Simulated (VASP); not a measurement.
# SrAsO3: single point with LDA

SrAsO3:

```xyz
5
Lattice="3.9275 0.0269 0.1193 0.0269 4.0945 0.0876 0.1193 0.0876 3.9762" Properties=species:S:1:pos:R:3 pbc="T T T"
Sr    0.1880    0.1600    3.9615
As    1.9367    2.0373    2.0918
O     2.0662    2.1581    4.0573
O     1.9929    0.1271    1.9854
O     0.1759    1.9913    1.9999
```

```json
{
  "Program": "VASP 6.6.1",
  "Task": "single point",
  "Functional": "LDA",
  "Potentials or basis": "VASP PAW LDA potentials, release 64 (Sr_sv, As, O)",
  "Cutoff": "600 eV",
  "k mesh": "4 × 4 × 4",
  "Occupations": "fermi-dirac, width 0.2 eV",
  "Spin": "no spin polarisation",
  "Dipole correction": "no",
  "Further INCAR settings": "ALGO = Normal; EDIFF = 1e-06; NBANDS = 24"
}
```

The pressure is -7.0 GPa, the largest force is 1.173 eV/Å and the band gap on the k mesh is zero (an odd number of electrons rules out a gap without spin polarisation).

Forces on the atoms (eV/Å):
```
Sr  -0.322 -0.244  0.291
As   0.759 -0.315 -0.297
O    0.285  0.110 -0.468
O    0.336  0.009  0.225
O   -1.059  0.440  0.248
```

Stress tensor (GPa, compression positive):
```
 -0.40  -1.40  -5.31
 -1.40 -11.16  -4.24
 -5.31  -4.24  -9.51
```

Levels at points of the mesh, in eV from the Fermi level:
| k point | band 12 | band 13 | band 14 | band 15 | band 16 | band 17 | band 18 | band 19 | band 20 | band 21 |
| --- | --- | --- | --- | --- | --- | --- | --- | --- | --- | --- |
| (0.00, 0.00, 0.00) | -2.93 | -2.85 | -2.56 | -2.47 | -2.22 | -2.11 | 3.59 | 3.88 | 4.22 | 5.31 |
| (0.50, 0.00, 0.00) | -3.76 | -3.34 | -3.04 | -2.98 | -2.49 | -0.38 | 5.42 | 5.61 | 5.85 | 6.23 |
| (0.00, 0.50, 0.00) | -3.54 | -3.18 | -2.97 | -2.78 | -2.41 | -0.34 | 4.76 | 5.17 | 5.31 | 6.46 |
| (0.50, 0.50, 0.00) | -3.70 | -3.51 | -3.43 | -3.28 | -1.71 | 1.25 | 3.82 | 5.03 | 5.91 | 6.32 |
| (0.00, 0.00, 0.50) | -3.62 | -3.11 | -3.00 | -2.87 | -2.65 | 0.01 | 4.90 | 5.35 | 5.43 | 6.27 |
| (0.50, 0.00, 0.50) | -3.82 | -3.68 | -3.17 | -3.06 | -1.61 | 1.67 | 3.75 | 4.90 | 6.07 | 6.44 |
| (0.00, 0.50, 0.50) | -3.89 | -3.51 | -3.26 | -3.15 | -1.67 | 1.75 | 3.62 | 4.10 | 5.93 | 6.08 |
| (0.50, 0.50, 0.50) | -3.83 | -3.57 | -1.69 | -1.59 | -1.55 | 1.72 | 2.37 | 2.67 | 4.60 | 6.42 |

Wall time 51 s on 1 thread of Intel Xeon 8481C, on a shared host, peak memory 0.2 GiB.

Caveat: the k points lie up to 0.40 Å⁻¹ apart, too coarse for converged energies and pressures of a metal; an odd number of electrons without spin polarisation forces a metal; a magnetic or distorted state may lie lower.
